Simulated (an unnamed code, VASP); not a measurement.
# Two plane-wave programs on Ca2PbF6

```
CELL_PARAMETERS angstrom
0.00000 4.19411 4.19411
4.19411 0.00000 4.19411
4.19411 4.19411 0.00000
ATOMIC_POSITIONS crystal
Ca 0.25000 0.25000 0.25000
Ca 0.75000 0.75000 0.75000
Pb 0.00000 0.00000 0.00000
F 0.72798 0.27202 0.27202
F 0.27202 0.72798 0.72798
F 0.27202 0.72798 0.27202
F 0.72798 0.27202 0.72798
F 0.27202 0.27202 0.72798
F 0.72798 0.72798 0.27202
```

Change from the starting cell: ordered vacancies on the cation sites of perovskite (Fm-3m, No. 225).

Alike in both runs: functional PBE; k mesh 6 × 6 × 6; occupations gaussian, width 0.02 eV; no spin polarisation.

The unnamed code relaxed the structure, and its values are those at the end. VASP's run is a single point on that final structure, the one shown.

|  | VASP | unnamed code |
| --- | --- | --- |
| version | VASP 6.6.1 | unnamed code |
| potentials or method | VASP PAW PBE potentials, release 64 (Ca_sv, Pb_d, F) | scalar-relativistic, plane waves, PAW |
| plane-wave cutoff (eV) | 520 | 420 |
| valence electrons in the cell | 76 | 76 |

|  | VASP | unnamed code | unnamed code less VASP |
| --- | --- | --- | --- |
| gap on the k mesh at the Fermi level (eV) | 2.26 | 2.24 | -0.013 |
| least direct gap on the mesh (eV) | 2.58 | 2.57 | -0.008 |
| pressure (GPa) | -0.1 | 0.0 | +0.13 |
| rms of the force components (eV/Å) | 0.008 | 0.000 | -0.0075 |

Spin-orbit coupling is off throughout.

Time and hardware:

- unnamed code: 30 s of wall time on 1 thread of an Intel Xeon Platinum 8488C (Sapphire Rapids), started by `dft run input.yaml --threads 1 --pin off --max-ram 2048MiB --backend cpu --events-out ev --progress --plain --runs-dir out`.

Each run was timed once on a host shared with other jobs, which can slow it. The unnamed code's time covers its whole relaxation, of 7 steps. The unnamed code was a development build.
